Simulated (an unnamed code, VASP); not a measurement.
# In5Ga3As8: VASP beside the unnamed code

```
CELL_PARAMETERS angstrom
0.00000 5.90640 5.90640
5.90640 0.00000 5.90640
5.90640 5.90640 0.00000
ATOMIC_POSITIONS crystal
In 0.00050 0.99950 0.99950
In 0.00050 0.50050 0.99950
In 0.50000 0.00000 0.00000
In 0.49950 0.99950 0.50050
In 0.49950 0.50050 0.50050
Ga 0.00065 0.99935 0.50065
Ga 0.00000 0.50000 0.50000
Ga 0.49935 0.50065 0.99935
As 0.11961 0.11964 0.14111
As 0.11522 0.13490 0.61522
As 0.13465 0.61522 0.13490
As 0.11522 0.63465 0.61522
As 0.61964 0.14111 0.11964
As 0.64111 0.11964 0.61961
As 0.61964 0.61961 0.11964
As 0.63490 0.61522 0.63465
```

Alike in both runs: task single point; functional r2SCAN; k mesh 3 × 3 × 3; occupations gaussian, width 0.01 eV; no spin polarisation.

|  | VASP | unnamed code |
| --- | --- | --- |
| version | VASP 6.6.1 | unnamed code |
| potentials or method | VASP PAW PBE potentials, release 64 (In_d, Ga_d, As) | scalar-relativistic, plane waves, PAW |
| plane-wave cutoff (eV) | 550 | 500 |
| valence electrons in the cell | 144 | 224 |

|  | VASP | unnamed code | unnamed code less VASP |
| --- | --- | --- | --- |
| gap on the k mesh at the Fermi level (eV) | 0.28 | 0.29 | +0.010 |
| least direct gap on the mesh (eV) | 0.28 | 0.29 | +0.010 |

VASP's potentials were made for PBE, not for r2SCAN. VASP's potentials hold 144 valence electrons a cell and the unnamed code's 224, so a difference there can come from the potentials and not from the codes.

Run times:

- unnamed code: 9.9 s of wall time on 16 threads of an Arm Neoverse V1, started by `dft run input.yaml --threads 16 --pin off --max-ram 49152MiB --backend cpu --events-out ev --progress --plain --runs-dir out`.

Each run was timed once on a host shared with other jobs, which can slow it. A run may also have computed things that aren't shown. The unnamed code was a development build. These times show the scale of the cost.
